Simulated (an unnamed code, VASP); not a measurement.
# One calculation of Al, two programs

```
Al
1.0
     1.99064    0.00000    0.00000
     0.00000    1.99064    0.00000
     0.00000    0.00000    1.99064
Al
1
Direct
  0.00000 0.00000 0.00000
```

Change from the starting cell: volume scaled by 0.4, crystal datasets.

Alike in both runs: task single point; functional PBEsol; k mesh 16 × 16 × 16; occupations fermi-dirac, width 0.08 eV; no spin polarisation.

|  | VASP | unnamed code |
| --- | --- | --- |
| version | VASP 6.6.1 | unnamed code |
| potentials or method | VASP PAW PBE potentials, release 64 (Al), cutoff 500 eV | all-electron PAW with datasets made for the crystal, scalar-relativistic |

The unnamed code gave:

* pressure (GPa): 323.9

Problem. What did VASP give for the same quantities?

Solution. Pressure (GPa): 328.4.

VASP's potentials were made for PBE, not for PBEsol. Both programs put the cell under a high pressure, so it lies far from rest at this level. The unnamed code ran all-electron here, and VASP with PAW potentials.

Noted on VASP's run: the cell as given lies far from equilibrium.

Time and hardware:

- unnamed code: 3.1 s of wall time on 1 thread of an Arm Neoverse V1, started by `dft run input.yaml --threads 1 --pin off --max-ram 2048MiB --backend cpu --events-out ev --progress --plain --runs-dir out`.

Each run was timed once on a host shared with other jobs, which can slow it. A run may also have computed things that aren't shown. The unnamed code was a development build.
